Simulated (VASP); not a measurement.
Set up this calculation in VASP 6.6.1, as the native input.

| Quantity | Value |
| --- | --- |
| Task | single point |
| Functional | PBE |
| Potentials or basis | VASP PAW PBE potentials, release 64 (Pb_d, F) |
| Cutoff | 600 eV |
| k mesh | 4 × 4 × 4 |
| Occupations | gaussian, width 0.1 eV |
| Spin | collinear spin |
| Starting moments | [0.1, 0.0, 0.0] μB |
| Dipole correction | no |
| Further INCAR settings | ALGO = Normal; EDIFF = 1e-06; NBANDS = 25 |

The structure of PbF2 lies in POSCAR:

```
PbF2
1.0
    0.0000000000      2.9579484323      2.9579484323
    2.9579484323      0.0000000000      2.9579484323
    2.9579484323      2.9579484323      0.0000000000
Pb F
1 2
Direct
    0.0000000000      0.0000000000      0.0000000000
    0.7500000000      0.7500000000      0.7500000000
    0.2500000000      0.2500000000      0.2500000000
```

These files were run (other wordings do the same):

INCAR

```
PREC = Accurate
ENCUT = 600
EDIFF = 1E-6
ISMEAR = 0
SIGMA = 0.1
LREAL = False
LASPH = True
NELM = 200
ALGO = Normal
ISIF = 2
LWAVE = False
LCHARG = False
ISPIN = 2
MAGMOM = 0.1 0 0
LORBIT = 11
GGA = PE
NBANDS = 25
GGA_COMPAT = False
```

KPOINTS

```
Automatic mesh
0
Gamma
  4 4 4
```

Potentials or basis: VASP PAW PBE potentials, release 64 (Pb_d, F).

Run with:

```console
$ cat potpaw_PBE.64/Pb_d/POTCAR potpaw_PBE.64/F/POTCAR > POTCAR
$ mpirun -np 1 vasp_std > vasp.out
```

Results of the run:

The pressure is 2.9 GPa. The band gap on the k mesh is 4.42 eV (least direct gap 4.56 eV). The net moment is 0.00 μB per cell and the valence electrons inside the program's atomic spheres are Pb 11.71; F 6.07.

Caveat: the k points lie up to 0.46 Å⁻¹ apart; spin-orbit coupling is left out, which moves the levels of the heavy elements.

Run time: 51 s on 1 thread of Intel Xeon 8259CL, on a shared host, peak memory 0.24 GiB.
